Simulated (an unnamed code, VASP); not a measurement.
# Ba2SeO: VASP beside the unnamed code

POSCAR

```
Ba2SeO
1.0
    2.1771605667      1.2569842393      7.2425951200
   -2.1771605667      1.2569842393      7.2425951200
    0.0000000000     -2.5139684785      7.2425951200
O Se Ba
1 1 2
Direct
    1.0000000000      0.0000000000      0.0000000000
    0.5000000000      0.5000000000      0.5000000000
    0.2637296068      0.2637296068      0.2637296068
    0.7362703932      0.7362703932      0.7362703932
```

INCAR.step1

```
SYSTEM = Ba2SeO
ALGO = Normal ; EDIFF = 1E-4
ENCUT = 520 ; GGA = PE
ISMEAR = 0 ; LASPH = .TRUE.
LCHARG = .FALSE. ; LREAL = .FALSE.
LWAVE = .TRUE. ; NBANDS = 24
NELM = 80 ; PREC = Accurate
SIGMA = 0.01
```

Contents of INCAR.step2:

```
SYSTEM = Ba2SeO
ALGO = Normal ; EDIFF = 1E-6
ENCUT = 520 ; ISIF = 2
ISMEAR = 0 ; ISTART = 1
LASPH = .TRUE. ; LCHARG = .TRUE.
LELF = .TRUE. ; LMIXTAU = .TRUE.
LREAL = .FALSE. ; LVHAR = .TRUE.
LWAVE = .FALSE. ; METAGGA = R2SCAN
NBANDS = 24 ; NELM = 80
PREC = Accurate ; SIGMA = 0.01
```

The input KPOINTS:

```
k-points
0
G
  6 6 6
  0 0 0
```

Input for the unnamed code:

```yaml
crystal:
  lattice:
    - [2.1771605667, 1.2569842393, 7.24259512]
    - [-2.1771605667, 1.2569842393, 7.24259512]
    - [0.0, -2.5139684785, 7.24259512]
  atoms:
    - { symbol: O, position: [1.0, 0.0, 0.0] }
    - { symbol: Se, position: [0.5, 0.5, 0.5] }
    - { symbol: Ba, position: [0.2637296068, 0.2637296068, 0.2637296068] }
    - { symbol: Ba, position: [0.7362703932, 0.7362703932, 0.7362703932] }
kpoints:
  mp_grid: { grid: [6, 6, 6] }
hamiltonian:
  xc: r2scan
scf:
  occupations: { method: fixed }
  n_extra_bands: 5
output:
  forces: true
  stress: true
  eigenvalues: true
```

Alike in both runs: task single point; functional r2SCAN; k mesh 6 × 6 × 6; no spin polarisation.

|  | VASP | unnamed code |
| --- | --- | --- |
| version | VASP 6.6.1 | unnamed code |
| potentials or method | VASP PAW PBE potentials, release 64 (O, Se, Ba_sv) | plane waves, PAW |
| plane-wave cutoff (eV) | 520 | 500 |
| occupations | gaussian, width 0.01 eV | fixed |
| valence electrons in the cell | 32 | 42 |

VASP gave:

* gap on the k mesh at the Fermi level (eV): 2.06
* pressure (GPa): -2.0
* traceless stress, the component that is largest in VASP (GPa): -0.07
* rms of the force components (eV/Å): 0.065

Estimate the unnamed code's values.

gap on the k mesh at the Fermi level (eV): 2.15; pressure (GPa): -2.7; traceless stress, the component that is largest in VASP (GPa): -0.08; rms of the force components (eV/Å): 0.056.

VASP's potentials were made for PBE, not for r2SCAN. Atom by atom the forces differ by 0.010 eV/Å (rms over components). VASP's potentials hold 32 valence electrons a cell and the unnamed code's 42, so a difference there can come from the potentials and not from the codes.

Neither program's run includes spin-orbit coupling.

Time and hardware:

|  | VASP | unnamed code |
| --- | --- | --- |
| wall time | not given | 8.9 s |
| run on | 1 core | 2 threads |
| processor | Intel Xeon Platinum 8259CL (Skylake/Cascade Lake) | Arm Neoverse V1 |
| launch command | `mpirun -np 1 vasp_std > vasp.out` | `dft run input.yaml --threads 2 --pin off --max-ram 2764MiB --backend cpu --events-out ev --progress --plain --runs-dir out` |

Each time is that of a single run on a shared host, so it is rough. A run may also have computed things that aren't shown. The unnamed code was a development build. These times show the scale of the cost.
